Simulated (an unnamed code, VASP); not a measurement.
**Two plane-wave programs on KSrRe4**

```
CELL_PARAMETERS angstrom
0.00000 3.98334 3.98334
3.98334 0.00000 3.98334
3.98334 3.98334 0.00000
ATOMIC_POSITIONS crystal
K 0.00000 0.00000 0.00000
Sr 0.75000 0.75000 0.75000
Re 0.37352 0.37352 0.87944
Re 0.87944 0.37352 0.37352
Re 0.37352 0.37352 0.37352
Re 0.37352 0.87944 0.37352
```

Change from the starting cell: species swapped into the NdInNi4 type (F-43m, No. 216).

Alike in both runs: task relaxation of cell and atoms; functional PBE; k mesh 4 × 4 × 4; occupations gaussian, width 0.1 eV; no spin polarisation.

|  | VASP | unnamed code |
| --- | --- | --- |
| version | VASP 6.6.1 | unnamed code |
| potentials or method | VASP PAW PBE potentials, release 64 (K_sv, Sr_sv, Re) | scalar-relativistic, plane waves, PAW |
| plane-wave cutoff (eV) | 600 | 420 |
| valence electrons in the cell | 47 | 79 |

VASP gave:

* gap on the k mesh at the Fermi level, each at its own relaxed structure (eV): none
* relaxed volume (Å³/atom): 19.78
* relaxed length of the cell vector where the two differ most in proportion (Å): 5.516

Problem. Which values does the unnamed code return?

Solution. gap on the k mesh at the Fermi level, each at its own relaxed structure (eV): none; relaxed volume (Å³/atom): 19.79; relaxed length of the cell vector where the two differ most in proportion (Å): 5.517.

A gap of «none» marks a metal or a gap that the smearing closes. VASP's potentials hold 47 valence electrons a cell and the unnamed code's 79, so a difference there can come from the potentials and not from the codes.

Neither program's run includes spin-orbit coupling.

Run times:

|  | VASP | unnamed code |
| --- | --- | --- |
| wall time | not given | 22 s |
| run on | 1 core | 1 thread |
| processor | AMD EPYC 7R13 (Zen 3) | Intel Xeon Platinum 8259CL (Skylake/Cascade Lake) |
| launch command | `mpirun -np 1 vasp_std > vasp.out` | `dft run input.yaml --threads 1 --pin off --max-ram 2560MiB --backend cpu --events-out ev --progress --plain --runs-dir out` |

Each run was timed once on a host shared with other jobs, which can slow it. The unnamed code's time covers its whole relaxation, of 5 steps. The unnamed code was a development build.
